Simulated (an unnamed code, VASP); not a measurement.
**CaF2: VASP beside the unnamed code**

```
Ca F
1.0
     0.00000    2.83246    2.83246
     2.83246    0.00000    2.83246
     2.83246    2.83246    0.00000
Ca F
1 2
Direct
  0.00000 0.00000 0.00000
  0.25000 0.25000 0.25000
  0.75000 0.75000 0.75000
```

Change from the starting cell: hydrostatic strain +4.2%.

Alike in both runs: task single point; functional HSE06; k mesh 6 × 6 × 6; no spin polarisation.

```csv
,VASP,unnamed code
version,VASP 6.6.1,unnamed code
potentials or method,"VASP PAW PBE potentials, release 64 (Ca_sv, F)","plane waves, PAW"
plane-wave cutoff (eV),520,420
occupations,"gaussian, width 0.01 eV",fixed
valence electrons in the cell,24,24
```

```csv
,VASP,unnamed code,unnamed code less VASP
gap on the k mesh at the Fermi level (eV),8.68,8.70,+0.025
pressure (GPa),-6.8,-7.0,-0.19
```

The unnamed code's warnings: stress exchange threshold loose, stress scf threshold loose.

Run times:

- unnamed code: 41 s of wall time on 4 threads of an Arm Neoverse N1, started by `dft run input.yaml --threads 4 --pin off --max-ram 3686MiB --backend cpu --events-out ev --progress --plain --runs-dir out`.

Each run was timed once on a shared host, so it is rough. A time includes anything else that the run computed. The unnamed code was a development build.
